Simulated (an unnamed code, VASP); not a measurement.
**MgS: VASP beside the unnamed code**

```
Mg S
1.0
     0.00000    2.85919    2.85919
     2.85919    0.00000    2.85919
     2.85919    2.85919    0.00000
Mg S
1 1
Cartesian
  0.0000 0.0000 0.0000
  1.4296 1.4296 1.4296
```

Change from the starting cell: hydrostatic strain +1.0%.

Alike in both runs: task single point; functional r2SCAN; k mesh 8 × 8 × 8; no spin polarisation.

|  | VASP | unnamed code |
| --- | --- | --- |
| version | VASP 6.6.1 | unnamed code |
| potentials or method | VASP PAW PBE potentials, release 64 (Mg_sv, S) | plane waves, PAW |
| plane-wave cutoff (eV) | 920 | 500 |
| occupations | gaussian, width 0.01 eV | fixed |
| valence electrons in the cell | 16 | 16 |

The unnamed code gave:

```
gap on the k mesh at the Fermi level (eV) : 3.99
pressure (GPa)                            : -1.7
```

Q: What did VASP give for the same quantities?

A: gap on the k mesh at the Fermi level (eV): 3.99; pressure (GPa): -1.6.

VASP's potentials were made for PBE, not for r2SCAN.

Cost of the runs:

- unnamed code: 1.9 s of wall time on 2 threads of an AMD EPYC 7R13 (Zen 3), started by `dft run input.yaml --threads 2 --pin off --max-ram 29491MiB --backend cpu --events-out ev --progress --plain --runs-dir out`.

Each time is that of a single run on a host shared with other jobs, which can slow it. A time includes anything else that the run computed. The unnamed code was a development build. These times show the scale of the cost.
